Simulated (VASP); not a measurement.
# Fe (P6/mmm) in VASP: notebook

Fe is run at these levels: BLYP; tasks: single point.

Program: VASP 6.6.1. These are calculated values, not measurements. Logs are shortened: lines on timing, memory, paths and dates and some standing lists are left out, and cuts for length are marked.

### 1 The cell of the first run

Symmetry: P6/mmm, No. 191, hexagonal system. The conventional cell has a = 4.248 Å, b = 4.248 Å, c = 2.410 Å, α = 90.00°, β = 90.00°, γ = 120.00°. Within 3.2 Å of Fe (site symmetry 6/mmm) lie 14 Fe at 2.41 to 2.73 Å. Within 3.2 Å of Fe (site symmetry -6m2) lie 11 Fe at 2.41 to 2.73 Å.

This isn't the form of Fe at room conditions, which is bcc.

### 2 Single point, BLYP, collinear spin, ferromagnetic start (12.55 Å³/atom)

The input, INCAR:

```
AGGAC = 1.0 ; AGGAX = 1.0
ALDAC = 0.0 ; ALDAX = 1.0
ALGO = Normal ; EDIFF = 1E-6
ENCUT = 520 ; GGA = B5
ISIF = 2 ; ISMEAR = -1
ISPIN = 2 ; LASPH = True
LCHARG = False ; LMAXMIX = 4
LORBIT = 11 ; LREAL = False
LWAVE = False ; MAGMOM = 2.612 2.481 2.481
NBANDS = 23 ; NELM = 150
PREC = Accurate ; SIGMA = 0.05
```

The input, KPOINTS:

```
k-points
0
Gamma
  10 10 15
```

The input, POSCAR:

```
Fe
1.0
    4.2476413330      0.0000000000      0.0000000000
   -2.1238206665      3.6785653005      0.0000000000
    0.0000000000      0.0000000000      2.4101010338
Fe
3
Direct
    1.0000000000      0.0000000000      0.0000000000
    0.3333333333      0.6666666667      0.5000000000
    0.6666666667      0.3333333333      0.5000000000
```

Potentials or basis: VASP PAW PBE potentials, release 64 (Fe).

Launch:

```
$ cat potpaw_PBE.64/Fe/POTCAR > POTCAR
$ mpirun -np 1 vasp_std > vasp.out
```

OUTCAR:

```text
EDIFF = 1E-6
   ENCUT = 520
   GGA = B5
   ISIF = 2
   ISMEAR = -1
   ISPIN = 2
   LASPH = True
   LORBIT = 11
   LREAL = False
   NELM = 150
   PREC = Accurate

 ion  position               nearest neighbor table
   1  0.000  0.000  0.000-   2 2.73   3 2.73   2 2.73   3 2.73   2 2.73   2 2.73   3 2.73   3 2.73
                             3 2.73   3 2.73   2 2.73   2 2.73
   2  0.333  0.667  0.500-   3 2.45   3 2.45   3 2.45   1 2.73   1 2.73   1 2.73   1 2.73   1 2.73
                             1 2.73
   3  0.667  0.333  0.500-   2 2.45   2 2.45   2 2.45   1 2.73   1 2.73   1 2.73   1 2.73   1 2.73
                             1 2.73

  LATTYP: Found a hexagonal cell.
 ALAT       =     4.2476413330
 C/A-ratio  =     0.5673974907

  Lattice vectors:

 A1 = (   4.2476413330,   0.0000000000,   0.0000000000)
 A2 = (  -2.1238206665,   3.6785653005,   0.0000000000)
 A3 = (   0.0000000000,   0.0000000000,   2.4101010338)

Analysis of symmetry for initial positions (statically):
=====================================================================
 Subroutine PRICEL returns:
 Original cell was already a primitive cell.

 Routine SETGRP: Setting up the symmetry group for a
 hexagonal supercell.

 Subroutine GETGRP returns: Found 24 space group operations
 (whereof 24 operations were pure point group operations)
 out of a pool of 24 trial point group operations.

The static configuration has the point symmetry D_6h.

Analysis of symmetry for dynamics (positions and initial velocities):
=====================================================================
 Subroutine PRICEL returns:
 Original cell was already a primitive cell.

 Routine SETGRP: Setting up the symmetry group for a
 hexagonal supercell.

 Subroutine GETGRP returns: Found 24 space group operations
 (whereof 24 operations were pure point group operations)
 out of a pool of 24 trial point group operations.

The dynamic configuration has the point symmetry D_6h.

Analysis of structural, dynamic, and magnetic symmetry:
=====================================================================
 Subroutine PRICEL returns:
 Original cell was already a primitive cell.

 Routine SETGRP: Setting up the symmetry group for a
 hexagonal supercell.

 Subroutine GETGRP returns: Found 24 space group operations
 (whereof 24 operations were pure point group operations)
 out of a pool of 24 trial point group operations.

The overall configuration has the point symmetry D_6h.

 Subroutine INISYM returns: Found 24 space group operations
 (whereof 24 operations are pure point group operations),
 and found     1 'primitive' translations

----------------------------------------------------------------------------------------

                                     Primitive cell

  volume of cell :      37.6584

  direct lattice vectors                    reciprocal lattice vectors
     4.247641333  0.000000000  0.000000000     0.235424774  0.135922557  0.000000000
    -2.123820666  3.678565300  0.000000000     0.000000000  0.271845113  0.000000000
     0.000000000  0.000000000  2.410101034     0.000000000  0.000000000  0.414920365

  length of vectors
     4.247641333  4.247641333  2.410101034     0.271845113  0.271845113  0.414920365

  position of ions in fractional coordinates (direct lattice)
     0.000000000  0.000000000  0.000000000
     0.333333333  0.666666667  0.500000000
     0.666666667  0.333333333  0.500000000

  ion indices of the primitive-cell ions
   primitive index   ion index
                 1           1
                 2           2
                 3           3

----------------------------------------------------------------------------------------

 KPOINTS: k-points

Automatic generation of k-mesh.
 Grid dimensions read from file:
 generate k-points for:   10   10   15

 Generating k-lattice:

  Cartesian coordinates                     Fractional coordinates (reciprocal lattice)
     0.023542477  0.013592256  0.000000000     0.100000000  0.000000000  0.000000000
     0.000000000  0.027184511  0.000000000     0.000000000  0.100000000  0.000000000
     0.000000000  0.000000000  0.027661358     0.000000000  0.000000000  0.066666667

  Length of vectors
     0.027184511  0.027184511  0.027661358

  Shift w.r.t. Gamma in fractional coordinates (k-lattice)
     0.000000000  0.000000000  0.000000000

 Subroutine IBZKPT returns following result:
 ===========================================

 Found    112 irreducible k-points:

 Following reciprocal coordinates:
            Coordinates               Weight
  0.000000  0.000000  0.000000      1.000000
  0.100000  0.000000  0.000000      6.000000
  0.200000  0.000000  0.000000      6.000000
  0.300000 -0.000000  0.000000      6.000000
  0.400000  0.000000  0.000000      6.000000
  0.500000 -0.000000  0.000000      3.000000
[... 16 lines left out ...]
  0.300000  0.100000  0.066667     24.000000
  0.400000  0.100000  0.066667     24.000000
 [... further k-points ...]
   k-points           NKPTS =    112   k-points in BZ     NKDIM =    112   number of bands    NBANDS=     23
   number of dos      NEDOS =    301   number of ions     NIONS =      3
   total plane-waves  NPLWV =  18432
   dimension x,y,z NGX =    32 NGY =   32 NGZ =   18
   dimension x,y,z NGXF=    64 NGYF=   64 NGZF=   36
   ions per type =               3
   NGX,Y,Z   is equivalent  to a cutoff of  12.52, 12.52, 12.42 a.u.
   NGXF,Y,Z  is equivalent  to a cutoff of  25.05, 25.05, 24.83 a.u.
 SYSTEM =  unknown system
   PREC   = accura    normal or accurate (medium, high low for compatibility)
   ISTART =      0    job   : 0-new  1-cont  2-samecut
   ICHARG =      2    charge: 1-file 2-atom 10-const
   ISPIN  =      2    spin polarized calculation?
   LNONCOLLINEAR =      F non collinear calculations
   LSORBIT =      F    spin-orbit coupling
   LASPH  =      T    aspherical Exc in radial PAW
   ENCUT  =  520.0 eV  38.22 Ry    6.18 a.u.   7.90  7.90  4.48*2*pi/ulx,y,z
   NELM   =    150;   NELMIN=  2; NELMDL= -5     # of ELM steps
   EDIFF  = 0.1E-05   stopping-criterion for ELM
   LREAL  =      F    real-space projection
   EDIFFG = 0.1E-04   stopping-criterion for IOM
   NSW    =      0    number of steps for IOM
   IBRION =     -1    ionic relax: 0-MD 1-quasi-New 2-CG
   NFREE  =      0    steps in history (QN), initial steepest desc. (CG)
   ISIF   =      2    stress and relaxation
   ISYM   =      2    0-nonsym 1-usesym 2-fastsym
   POTIM  = 0.5000    time-step for ionic-motion
   TEBEG  =    0.0;   TEEND  =   0.0 temperature during run
   PSTRESS=    0.0 pullay stress
   NELECT =      24.0000    total number of electrons
   NUPDOWN=      -1.0000    fix difference up-down
   EMIN   =  10.00;   EMAX   =-10.00  energy-range for DOS
   EFERMI =   0.00;   METHOD = LEGACY
   ISMEAR =    -1;   SIGMA  =   0.05  broadening in eV -4-tet -1-fermi 0-gaus
   EFERMI_NEDOS =   21; number of points for ismear=-14 and -15
   IALGO  =     38    algorithm
   IMIX   =      4    mixing-type and parameters
     AMIX     =   0.40;   BMIX     =  1.00
     AMIX_MAG =   1.60;   BMIX_MAG =  1.00
  volume/ion in A,a.u.               =      12.55        84.71
  Fermi-wavevector in a.u.,A,eV,Ry     =   1.408828  2.662299 27.004804  1.984797
  Thomas-Fermi vector in A             =   2.530946
   LORBIT       =     11    0 simple, 1 ext, 2 COOP (PROOUT), +10 PAW based schemes
   GGA     = B5    functional components
   LHFCALC =     F    Hartree Fock is set to
   AEXX    =    0.0000 exact exchange contribution
   IVDW    =     0    specifies the selected vdW correction
   LEPSILON=     F    determine dielectric tensor
   LRPA    =     F    only Hartree local field effects (RPA)
 spin polarized calculation
  energy-cutoff  :      520.00
  volume of cell :       37.66
 maximum number of plane-waves:      1035
 NGX is ok and might be reduce to    32

 number of electron      24.0000009 magnetization       7.5266142

 Free energy of the ion-electron system (eV)
  ---------------------------------------------------
  ext. energy  EPLUGINS =         0.00000000
  ---------------------------------------------------
  free energy    TOTEN  =       -21.04419299 eV

  energy without entropy =      -21.01573676  energy(sigma->0) =      -21.02996488

 E-fermi :   5.6105     XC(G=0): -11.9395

 val. band max:        5.6093567988   @ k =   0.1000   0.0000   0.4667
 cond. band min:       5.6212290748   @ k =   0.4000   0.0000   0.4667
 fundamental gap:      0.0118722760
 Fermi energy:         5.6105163668

 spin component 1

 k-point     1 :       0.0000    0.0000    0.0000
  band No.  band energies     occupation
      1      -2.3940      1.00000
      2       1.3883      1.00000
      3       2.4533      1.00000
      4       2.4811      1.00000
      5       2.4811      1.00000
      6       2.6144      1.00000
[... 15 lines left out ...]
     22      13.2017      0.00000
     23      23.1252      0.00000
[... 575 lines left out ...]
      1      -0.0493      1.00000
      2       0.6978      1.00000
      3       1.0320      1.00000
      4       2.2603      1.00000
      5       2.4031      1.00000
      6       2.5138      1.00000
[... 15 lines left out ...]
     22      20.4014      0.00000
     23      22.1167      0.00000

 [... further k-points ...]

 spin component 2

 k-point     1 :       0.0000    0.0000    0.0000
  band No.  band energies     occupation
      1      -2.1719      1.00000
      2       2.8686      1.00000
      3       4.0030      1.00000
      4       4.1026      1.00000
      5       4.1026      1.00000
      6       4.1147      1.00000
[... 15 lines left out ...]
     22      14.1585      0.00000
     23      23.6446      0.00000
[... 575 lines left out ...]
      1       0.2785      1.00000
      2       1.1873      1.00000
      3       2.3167      1.00000
      4       3.9743      1.00000
      5       4.1718      1.00000
      6       4.4235      1.00000
[... 15 lines left out ...]
     22      21.0610      0.00000
     23      22.5470      0.00000

 [... further k-points ...]

------------------------ aborting loop because EDIFF is reached ----------------------------------------

  FORCE on cell =-STRESS in cart. coord.  units (eV):
  Direction    XX          YY          ZZ          XY          YZ          ZX
  --------------------------------------------------------------------------------------
  -------------------------------------------------------------------------------------
  Total        0.0389928      0.0389928     -0.1290946      0.0000000      0.0000000      0.0000000
  in kB        1.6589507      1.6589507     -5.4923375      0.0000000      0.0000000      0.0000000
  external PRESSURE =      -0.7248120 kB  Pullay stress =       0.0000000 kB

 VOLUME and BASIS-vectors are now :
 -----------------------------------------------------------------------------
  energy-cutoff  :      520.00
  volume of cell :       37.66
      direct lattice vectors                 reciprocal lattice vectors
     4.247641333  0.000000000  0.000000000     0.235424774  0.135922557  0.000000000
    -2.123820666  3.678565300  0.000000000     0.000000000  0.271845113  0.000000000
     0.000000000  0.000000000  2.410101034     0.000000000  0.000000000  0.414920365

 POSITION                                       TOTAL-FORCE (eV/Angst)
 -----------------------------------------------------------------------------------
      0.00000      0.00000      0.00000        -0.000000      0.000000      0.000000
     -0.00000      2.45238      1.20505         0.000000     -0.000000      0.000000
      2.12382      1.22619      1.20505        -0.000000      0.000000      0.000000
 -----------------------------------------------------------------------------------
    total drift:                               -0.000000      0.000000      0.000000

  FREE ENERGIE OF THE ION-ELECTRON SYSTEM (eV)
  ---------------------------------------------------
  free  energy   TOTEN  =       -21.0441929944 eV

  energy  without entropy=      -21.0157367577  energy(sigma->0) =      -21.02996488

 total charge

# of ion       s       p       d       tot
------------------------------------------
    1        0.446   0.441   6.214   7.100
    2        0.467   0.441   6.267   7.174
    3        0.467   0.441   6.267   7.174
--------------------------------------------------
tot          1.380   1.322  18.747  21.449

 magnetization (x)

# of ion       s       p       d       tot
------------------------------------------
    1       -0.011  -0.046   2.633   2.575
    2       -0.012  -0.030   2.515   2.472
    3       -0.012  -0.030   2.515   2.472
--------------------------------------------------
tot         -0.036  -0.107   7.662   7.519
```

Run time: 4.6 min. Hardware: 1 thread of Intel Xeon 8259CL, shared host; peak memory 0.26 GiB.

Results:

* Free energy: -21.0442 eV
* Pressure: -0.1 GPa
* Net moment: 7.53 μB per cell
* Site moments: Fe +2.58, +2.47 (each value once) μB
* Valence electrons inside the program's atomic spheres: Fe 7.10, 7.17 (each value once)

Caveat: the PAW data sets were made with another functional, which shifts forces and pressure a little.

(Part 1 of 2 ends here.)
